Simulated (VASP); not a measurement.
The system is ZnSn2N2.

```
Zn Sn N
1.0
     3.35233    0.00000    0.00000
     0.00000    3.35233    0.00000
     0.00000    0.00000    8.06421
Zn Sn N
1 2 2
Cartesian
  0.0000 0.0000 0.0000
  1.6762 1.6762 5.5980
  1.6762 1.6762 2.4663
  1.6762 0.0000 1.1758
  0.0000 1.6762 6.8884
```

```yaml
Program: VASP 6.6.1
Task: relaxation of cell and atoms
Functional: r2SCAN
Dispersion: D4
Potentials_or_basis: VASP PAW PBE potentials, release 64 (Zn, Sn_d, N)
Cutoff: 600 eV
k_mesh: 7 × 7 × 3
Occupations: fermi-dirac, width 0.05 eV
Spin: no spin polarisation
```

At the start: pressure -4.4 GPa; volume 18.13 Å³/atom.

Q: How do energy, volume and symmetry change on relaxing?

A: Over 7 steps the energy falls by 12.0 meV/atom and the volume is 17.27 Å³/atom (-4.7 %); space group P-4m2 (No. 115, to 0.1 Å) before and after.

Step by step:
| step | energy change (eV) | largest force (eV/Å) | pressure (GPa) | volume (Å³) |
| --- | --- | --- | --- | --- |
| 1 | 0.0000 | 0.3439 | -4.40 | 90.63 |
| 2 | -0.0114 | 0.8304 | 4.04 | 84.26 |
| 3 | -0.0537 | 0.2495 | -0.24 | 87.14 |
| 4 | -0.0583 | 0.0676 | -0.02 | 86.56 |
| 5 | -0.0583 | 0.0757 | 0.00 | 86.51 |
| 6 | -0.0590 | 0.0619 | -0.04 | 86.47 |
| 7 | -0.0599 | 0.0210 | -0.15 | 86.33 |

Final structure:
```
Zn Sn N
1.0
     3.30143    0.00000    0.00000
     0.00000    3.30143    0.00000
     0.00000    0.00000    7.92029
Zn Sn N
1 2 2
Direct
  0.00000 0.00000 0.00000
  0.50000 0.50000 0.69223
  0.50000 0.50000 0.30777
  0.50000 0.00000 0.14670
  0.00000 0.50000 0.85330
```

Caveat: the PAW data sets were made with another functional, which shifts forces and pressure a little; the relaxation stopped at a loose force limit of 0.05 eV/Å, so its end isn't a converged minimum.

Cost: the r2SCAN+D4 cell relaxation behind this (5 atoms in its input) took 13 min of wall time on one MPI rank of Intel Xeon Platinum 8488C (Sapphire Rapids). Command: `mpirun -np 1 vasp_std > vasp.out`. The host was shared, so the time is rough.
